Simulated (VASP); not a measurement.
# CmBi (Fm-3m) in VASP: settings compared

The runs below take CmBi through single point, electric field gradients, with PBE, r2SCAN.

All numbers are computed with VASP 6.6.1; they aren't measurements. Logs are shortened: lines on timing, memory, paths and dates and some standing lists are left out, and cuts for length are marked.

### Step 1. The cell of the first run

It takes space group Fm-3m (No. 225, cubic). Conventional cell: a = 6.328 Å, b = 6.328 Å, c = 6.328 Å, α = 90.00°, β = 90.00°, γ = 90.00°. Cm (site symmetry m-3m) has 6 Bi at 3.16 Å within 4.2 Å. Bi (site symmetry m-3m) has 6 Cm at 3.16 Å within 4.2 Å.

### Step 2. Single point, PBE, collinear spin

File POSCAR:

```
CmBi
1.0
    0.0000000000      3.1640000000      3.1640000000
    3.1640000000      0.0000000000      3.1640000000
    3.1640000000      3.1640000000      0.0000000000
Cm Bi
1 1
Direct
    0.5000000000      0.5000000000      0.5000000000
    0.0000000000      0.0000000000      0.0000000000
```

File INCAR.step1:

```
PREC = Accurate
ENCUT = 520
EDIFF = 1E-6
ISMEAR = -1
SIGMA = 0.03
LREAL = False
LASPH = True
NELM = 150
ALGO = Normal
ISIF = 2
LWAVE = False
LCHARG = True
ISPIN = 2
MAGMOM = 7 0
LMAXMIX = 6
GGA = PE
NBANDS = 28
```

File KPOINTS.step1:

```
Automatic mesh
0
Gamma
  9 9 9
```

File INCAR.step2:

```
PREC = Accurate
ENCUT = 520
EDIFF = 1E-6
ISMEAR = -5
SIGMA = 0.03
LREAL = False
LASPH = True
NELM = 150
ALGO = Normal
ISIF = 2
LWAVE = False
LCHARG = False
ISPIN = 2
MAGMOM = 7 0
LORBIT = 11
LMAXMIX = 6
GGA = PE
NEDOS = 2001
ICHARG = 11
```

File KPOINTS.step2:

```
Automatic mesh
0
Gamma
  14 14 14
```

Potentials or basis: VASP PAW PBE potentials, release 64 (Cm, Bi_d).

The run is started by

```console
$ cat potpaw_PBE.64/Cm/POTCAR potpaw_PBE.64/Bi_d/POTCAR > POTCAR
$ cp INCAR.step1 INCAR
$ cp KPOINTS.step1 KPOINTS
$ mpirun -np 1 vasp_std > vasp.out
$ cp INCAR.step2 INCAR
$ cp KPOINTS.step2 KPOINTS
$ mpirun -np 1 vasp_std > vasp.out
```

OUTCAR:

```text
PREC = Accurate
   ENCUT = 520
   EDIFF = 1E-6
   ISMEAR = -5
   LREAL = False
   LASPH = True
   NELM = 150
   ISIF = 2
   ISPIN = 2
   LORBIT = 11
   GGA = PE
   ICHARG = 11

 ion  position               nearest neighbor table
   1  0.500  0.500  0.500-   2 3.16   2 3.16   2 3.16   2 3.16   2 3.16   2 3.16
   2  0.000  0.000  0.000-   1 3.16   1 3.16   1 3.16   1 3.16   1 3.16   1 3.16

  LATTYP: Found a face centered cubic cell.
 ALAT       =     6.3280000000

  Lattice vectors:

 A1 = (   0.0000000000,   3.1640000000,   3.1640000000)
 A2 = (   3.1640000000,   0.0000000000,   3.1640000000)
 A3 = (   3.1640000000,   3.1640000000,   0.0000000000)

Analysis of symmetry for initial positions (statically):
=====================================================================
 Subroutine PRICEL returns:
 Original cell was already a primitive cell.

 Routine SETGRP: Setting up the symmetry group for a
 face centered cubic supercell.

 Subroutine GETGRP returns: Found 48 space group operations
 (whereof 48 operations were pure point group operations)
 out of a pool of 48 trial point group operations.

The static configuration has the point symmetry O_h .

Analysis of symmetry for dynamics (positions and initial velocities):
=====================================================================
 Subroutine PRICEL returns:
 Original cell was already a primitive cell.

 Routine SETGRP: Setting up the symmetry group for a
 face centered cubic supercell.

 Subroutine GETGRP returns: Found 48 space group operations
 (whereof 48 operations were pure point group operations)
 out of a pool of 48 trial point group operations.

The dynamic configuration has the point symmetry O_h .

Analysis of structural, dynamic, and magnetic symmetry:
=====================================================================
 Subroutine PRICEL returns:
 Original cell was already a primitive cell.

 Routine SETGRP: Setting up the symmetry group for a
 face centered cubic supercell.

 Subroutine GETGRP returns: Found 48 space group operations
 (whereof 48 operations were pure point group operations)
 out of a pool of 48 trial point group operations.

The overall configuration has the point symmetry O_h .

 Subroutine INISYM returns: Found 48 space group operations
 (whereof 48 operations are pure point group operations),
 and found     1 'primitive' translations

----------------------------------------------------------------------------------------

                                     Primitive cell

  volume of cell :      63.3489

  direct lattice vectors                    reciprocal lattice vectors
     0.000000000  3.164000000  3.164000000    -0.158027813  0.158027813  0.158027813
     3.164000000  0.000000000  3.164000000     0.158027813 -0.158027813  0.158027813
     3.164000000  3.164000000  0.000000000     0.158027813  0.158027813 -0.158027813

  length of vectors
     4.474571711  4.474571711  4.474571711     0.273712201  0.273712201  0.273712201

  position of ions in fractional coordinates (direct lattice)
     0.500000000  0.500000000  0.500000000
     0.000000000  0.000000000  0.000000000

  ion indices of the primitive-cell ions
   primitive index   ion index
                 1           1
                 2           2

----------------------------------------------------------------------------------------

 KPOINTS: Automatic mesh

Automatic generation of k-mesh.
 Grid dimensions read from file:
 generate k-points for:   14   14   14

 Generating k-lattice:

  Cartesian coordinates                     Fractional coordinates (reciprocal lattice)
    -0.011287701  0.011287701  0.011287701     0.071428571  0.000000000  0.000000000
     0.011287701 -0.011287701  0.011287701     0.000000000  0.071428571  0.000000000
     0.011287701  0.011287701 -0.011287701     0.000000000  0.000000000  0.071428571

  Length of vectors
     0.019550871  0.019550871  0.019550871

  Shift w.r.t. Gamma in fractional coordinates (k-lattice)
     0.000000000  0.000000000  0.000000000

 TETIRR: Found    389 inequivalent tetrahedra from    16464

 Subroutine IBZKPT returns following result:
 ===========================================

 Found    104 irreducible k-points:

 Following reciprocal coordinates:
            Coordinates               Weight
  0.000000  0.000000  0.000000      1.000000
  0.071429  0.000000  0.000000      8.000000
  0.142857  0.000000  0.000000      8.000000
  0.214286  0.000000  0.000000      8.000000
  0.285714  0.000000  0.000000      8.000000
  0.357143  0.000000  0.000000      8.000000
[... 16 lines left out ...]
  0.214286  0.142857  0.000000     24.000000
  0.285714  0.142857  0.000000     24.000000
 [... further k-points ...]
   k-points           NKPTS =    104   k-points in BZ     NKDIM =    104   number of bands    NBANDS=     24
   number of dos      NEDOS =   2001   number of ions     NIONS =      2
   total plane-waves  NPLWV =  46656
   dimension x,y,z NGX =    36 NGY =   36 NGZ =   36
   dimension x,y,z NGXF=    72 NGYF=   72 NGZF=   72
   ions per type =               1   1
   NGX,Y,Z   is equivalent  to a cutoff of  13.38, 13.38, 13.38 a.u.
   NGXF,Y,Z  is equivalent  to a cutoff of  26.75, 26.75, 26.75 a.u.
 SYSTEM =  unknown system
   PREC   = accura    normal or accurate (medium, high low for compatibility)
   ISTART =      0    job   : 0-new  1-cont  2-samecut
   ICHARG =     11    charge: 1-file 2-atom 10-const
   ISPIN  =      2    spin polarized calculation?
   LNONCOLLINEAR =      F non collinear calculations
   LSORBIT =      F    spin-orbit coupling
   LASPH  =      T    aspherical Exc in radial PAW
   ENCUT  =  520.0 eV  38.22 Ry    6.18 a.u.   8.32  8.32  8.32*2*pi/ulx,y,z
   NELM   =    150;   NELMIN=  2; NELMDL=  0     # of ELM steps
   EDIFF  = 0.1E-05   stopping-criterion for ELM
   LREAL  =      F    real-space projection
   EDIFFG = 0.1E-04   stopping-criterion for IOM
   NSW    =      0    number of steps for IOM
   IBRION =     -1    ionic relax: 0-MD 1-quasi-New 2-CG
   NFREE  =      0    steps in history (QN), initial steepest desc. (CG)
   ISIF   =      2    stress and relaxation
   ISYM   =      2    0-nonsym 1-usesym 2-fastsym
   POTIM  = 0.5000    time-step for ionic-motion
   TEBEG  =    0.0;   TEEND  =   0.0 temperature during run
   PSTRESS=    0.0 pullay stress
   NELECT =      33.0000    total number of electrons
   NUPDOWN=      -1.0000    fix difference up-down
   EMIN   =  10.00;   EMAX   =-10.00  energy-range for DOS
   EFERMI =   0.00;   METHOD = LEGACY
   ISMEAR =    -5;   SIGMA  =   0.03  broadening in eV -4-tet -1-fermi 0-gaus
   EFERMI_NEDOS =   21; number of points for ismear=-14 and -15
   IALGO  =     38    algorithm
   IMIX   =      4    mixing-type and parameters
     AMIX     =   0.40;   BMIX     =  1.00
     AMIX_MAG =   1.60;   BMIX_MAG =  1.00
  volume/ion in A,a.u.               =      31.67       213.75
  Fermi-wavevector in a.u.,A,eV,Ry     =   1.317244  2.489231 23.607913  1.735133
  Thomas-Fermi vector in A             =   2.447299
   LORBIT       =     11    0 simple, 1 ext, 2 COOP (PROOUT), +10 PAW based schemes
   GGA     = PE    functional components
   LHFCALC =     F    Hartree Fock is set to
   AEXX    =    0.0000 exact exchange contribution
   IVDW    =     0    specifies the selected vdW correction
   LEPSILON=     F    determine dielectric tensor
   LRPA    =     F    only Hartree local field effects (RPA)
 spin polarized calculation
 Fermi weights with tetrahedron method with Bloechl corrections
  energy-cutoff  :      520.00
  volume of cell :       63.35
 maximum number of plane-waves:      1735
 NGX is ok and might be reduce to    36

 number of electron      33.0000001 magnetization       6.9836185

 Free energy of the ion-electron system (eV)
  ---------------------------------------------------
  ext. energy  EPLUGINS =         0.00000000
  ---------------------------------------------------
  free energy    TOTEN  =       -23.00238092 eV

  energy without entropy =      -23.00238092  energy(sigma->0) =      -23.00238092

 E-fermi :   8.3079     XC(G=0): -10.3500

 val. band max:        8.3634815888   @ k =   0.0714   0.0000   0.0000
 cond. band min:       8.2497020168   @ k =   0.4286   0.3571   0.0000
 fundamental gap:     -0.1137795720
 Fermi energy:         8.3078622541

 spin component 1

 k-point     1 :       0.0000    0.0000    0.0000
  band No.  band energies     occupation
      1     -44.0516      1.00000
      2     -13.8472      1.00000
      3     -13.8472      1.00000
      4     -13.8472      1.00000
      5     -13.8044      1.00000
      6     -13.8044      1.00000
[... 16 lines left out ...]
     23       9.6312      0.00000
     24       9.9972      0.00000

 k-point     2 :       0.0714    0.0000    0.0000
  band No.  band energies     occupation
      1     -44.0515      1.00000
      2     -13.9295      1.00000
      3     -13.9295      1.00000
      4     -13.8654      1.00000
      5     -13.7448      1.00000
      6     -13.7448      1.00000
[... 16 lines left out ...]
     23       9.3733      0.00000
     24      10.7279      0.00000

 k-point     3 :       0.1429    0.0000    0.0000
  band No.  band energies     occupation
      1     -44.0512      1.00000
      2     -14.0241      1.00000
      3     -14.0241      1.00000
      4     -13.9068      1.00000
      5     -13.7412      1.00000
      6     -13.7412      1.00000
[... 16 lines left out ...]
     23       9.4420      0.00000
     24      11.7080      0.00000
[... 514 lines left out ...]
 k-point    23 :       0.2143    0.1429    0.0000
  band No.  band energies     occupation
      1     -44.0508      1.00000
      2     -14.1764      1.00000
      3     -13.9508      1.00000
      4     -13.9061      1.00000
      5     -13.7627      1.00000
      6     -13.7418      1.00000
[... 16 lines left out ...]
     23      10.2172      0.00000
     24      11.4292      0.00000

 k-point    24 :       0.2857    0.1429    0.0000
  band No.  band energies     occupation
      1     -44.0505      1.00000
      2     -14.2156      1.00000
      3     -14.0404      1.00000
      4     -13.9479      1.00000
      5     -13.7416      1.00000
      6     -13.7396      1.00000
[... 16 lines left out ...]
     23      10.4334      0.00000
     24      12.2023      0.00000

 [... further k-points ...]

 spin component 2

 k-point     1 :       0.0000    0.0000    0.0000
  band No.  band energies     occupation
      1     -40.3382      1.00000
      2     -13.8209      1.00000
      3     -13.8209      1.00000
      4     -13.7608      1.00000
      5     -13.7608      1.00000
      6     -13.7608      1.00000
[... 16 lines left out ...]
     23      10.7552      0.00000
     24      10.7553      0.00000

 k-point     2 :       0.0714    0.0000    0.0000
  band No.  band energies     occupation
      1     -40.3381      1.00000
      2     -13.8243      1.00000
      3     -13.8243      1.00000
      4     -13.7610      1.00000
      5     -13.7604      1.00000
      6     -13.7604      1.00000
[... 16 lines left out ...]
     23      10.4032      0.00000
     24      11.6312      0.00000

 k-point     3 :       0.1429    0.0000    0.0000
  band No.  band energies     occupation
      1     -40.3377      1.00000
      2     -13.8337      1.00000
      3     -13.8337      1.00000
      4     -13.7617      1.00000
      5     -13.7592      1.00000
      6     -13.7592      1.00000
[... 16 lines left out ...]
     23      10.4936      0.00000
     24      12.5974      0.00000
[... 514 lines left out ...]
 k-point    23 :       0.2143    0.1429    0.0000
  band No.  band energies     occupation
      1     -40.3372      1.00000
      2     -13.8594      1.00000
      3     -13.8224      1.00000
      4     -13.7625      1.00000
      5     -13.7573      1.00000
      6     -13.7570      1.00000
[... 16 lines left out ...]
     23      11.3044      0.00000
     24      12.3891      0.00000

 k-point    24 :       0.2857    0.1429    0.0000
  band No.  band energies     occupation
      1     -40.3367      1.00000
      2     -13.8685      1.00000
      3     -13.8321      1.00000
      4     -13.7631      1.00000
      5     -13.7558      1.00000
      6     -13.7545      1.00000
[... 16 lines left out ...]
     23      11.5831      0.00000
     24      13.1454      0.00000

 [... further k-points ...]

------------------------ aborting loop because EDIFF is reached ----------------------------------------

  FORCE on cell =-STRESS in cart. coord.  units (eV):
  Direction    XX          YY          ZZ          XY          YZ          ZX
  --------------------------------------------------------------------------------------
  -------------------------------------------------------------------------------------
  Total        1.2614504      1.2614504      1.2614504      0.0000000      0.0000000      0.0000000
  in kB       31.9037203     31.9037203     31.9037203      0.0000000      0.0000000      0.0000000
  external PRESSURE =      31.9037203 kB  Pullay stress =       0.0000000 kB

 VOLUME and BASIS-vectors are now :
 -----------------------------------------------------------------------------
  energy-cutoff  :      520.00
  volume of cell :       63.35
      direct lattice vectors                 reciprocal lattice vectors
     0.000000000  3.164000000  3.164000000    -0.158027813  0.158027813  0.158027813
     3.164000000  0.000000000  3.164000000     0.158027813 -0.158027813  0.158027813
     3.164000000  3.164000000  0.000000000     0.158027813  0.158027813 -0.158027813

 POSITION                                       TOTAL-FORCE (eV/Angst)
 -----------------------------------------------------------------------------------
      3.16400      3.16400      3.16400         0.000000      0.000000      0.000000
      0.00000      0.00000      0.00000        -0.000000     -0.000000     -0.000000
 -----------------------------------------------------------------------------------
    total drift:                                0.000000      0.000000      0.000000

  FREE ENERGIE OF THE ION-ELECTRON SYSTEM (eV)
  ---------------------------------------------------
  free  energy   TOTEN  =       -23.0023809170 eV

  energy  without entropy=      -23.0023809170  energy(sigma->0) =      -23.00238092

 total charge

# of ion       s       p       d       f       tot
--------------------------------------------------
    1        2.159   6.249   0.709   7.018  16.135
    2        1.434   1.764   9.888   0.000  13.086
--------------------------------------------------
tot          3.593   8.013  10.597   7.018  29.221

 magnetization (x)

# of ion       s       p       d       f       tot
--------------------------------------------------
    1        0.024  -0.112   0.164   6.671   6.747
    2       -0.008  -0.090   0.012   0.000  -0.086
--------------------------------------------------
tot          0.016  -0.202   0.176   6.671   6.661
```

It took 3.9 min on 1 thread of Intel Xeon 6975P-C (Granite Rapids), shared host; peak memory 0.44 GiB.

Results:

```yaml
Net_moment: 6.98 μB per cell
Site_moments: Cm +6.75; Bi -0.09 μB
Valence_electrons_inside_the_program's_atomic_spheres: Cm 16.14; Bi 13.09
```

Caveat: the magnetic or orbital state may not be the lowest; spin-orbit coupling is left out, which moves the levels of the heavy elements.

(Continued in part 2 of 2.)
